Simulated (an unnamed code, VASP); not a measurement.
**Ni: VASP beside the unnamed code**

File INCAR:

```
SYSTEM = Ni
  ALGO = Normal
  EDIFF = 1E-7
  EDIFFG = -0.05
  ENCUT = 600
  GGA = PS
  GGA_COMPAT = .False.
  IBRION = 2
  ISIF = 3
  ISMEAR = 0
  ISPIN = 2
  LASPH = .True.
  LCHARG = .False.
  LMAXMIX = 4
  LORBIT = 11
  LREAL = .False.
  LWAVE = .False.
  MAGMOM = 0.89 0.89
  NELM = 200
  NELMIN = 4
  NSW = 80
  PREC = Accurate
  SIGMA = 0.1
```

File KPOINTS:

```
k-points
0
Gamma
  12 12 4
  0 0 0
```

The input POSCAR:

```
Ni
1.0
    2.6208847247      0.0000000000      0.0000000000
   -1.3104423623      2.2697527520      0.0000000000
    0.0000000000      0.0000000000      4.9479232038
Ni
2
Direct
    0.3333333333      0.6666666667      0.2500000000
    0.6666666667      0.3333333333      0.7500000000
```

Input for the unnamed code:

```yaml
crystal:
  lattice:
    - [2.6208847247, 0.0, 0.0]
    - [-1.3104423623, 2.269752752, 0.0]
    - [0.0, 0.0, 4.9479232038]
  atoms:
    - { symbol: Ni, position: [0.3333333333, 0.6666666667, 0.25], spin: 0.89 }
    - { symbol: Ni, position: [0.6666666667, 0.3333333333, 0.75], spin: 0.89 }
basis:
  ecutwfc: 420
kpoints:
  mp_grid: { grid: [12, 12, 4] }
hamiltonian:
  xc: pbesol
scf:
  occupations: { method: gaussian, width: 0.1 }
output:
  forces: true
  stress: true
  eigenvalues: true
  populations: true
magnetization:
  spin_polarized: true
relax:
  adjacent_minimum: "off"
  f_tol: 0.05
  max_steps: 60
  cell: { stress_tol: 0.5 }
```

Alike in both runs: task relaxation of cell and atoms; functional PBEsol; k mesh 12 × 12 × 4; occupations gaussian, width 0.1 eV; collinear spin.

```csv
,VASP,unnamed code
version,VASP 6.6.1,unnamed code
potentials or method,"VASP PAW PBE potentials, release 64 (Ni)","scalar-relativistic, plane waves, PAW"
plane-wave cutoff (eV),600,420
valence electrons in the cell,20,36
```

VASP gave:

```
gap on the k mesh at the Fermi level, each at its own relaxed structure (eV)  : none
net moment per atom (μB)                                                      : 0.70
size of the moment on the site where the two differ most (μB)                 : 0.70
relaxed volume (Å³/atom)                                                      : 10.43
relaxed length of the cell vector where the two differ most in proportion (Å) : 4.019
```

**Question.** What did the unnamed code give for the same quantities?

**Answer.** gap on the k mesh at the Fermi level, each at its own relaxed structure (eV): none; net moment per atom (μB): 0.70; size of the moment on the site where the two differ most (μB): 0.74; relaxed volume (Å³/atom): 10.43; relaxed length of the cell vector where the two differ most in proportion (Å): 4.010.

VASP's potentials were made for PBE, not for PBEsol. Site moments also hang on the region over which each program counts them. A gap of «none» marks a metal or a gap that the smearing closes. VASP's potentials hold 20 valence electrons a cell and the unnamed code's 36, so a difference there can come from the potentials and not from the codes.

Noted on VASP's run: the volume moved by over 15 %.

Run times:

|  | VASP | unnamed code |
| --- | --- | --- |
| wall time | not given | 50 s |
| run on | 1 core | 1 thread |
| processor | virtual AMD Turin | Arm Neoverse V1 |
| launch command | `mpirun -np 1 vasp_std > vasp.out` | `dft run input.yaml --threads 1 --pin off --max-ram 2560MiB --backend cpu --events-out ev --progress --plain --runs-dir out` |

Each run was timed once on a shared host, so it is rough. The unnamed code's time covers its whole relaxation, of 8 steps. The unnamed code was a development build. These times show the scale of the cost.
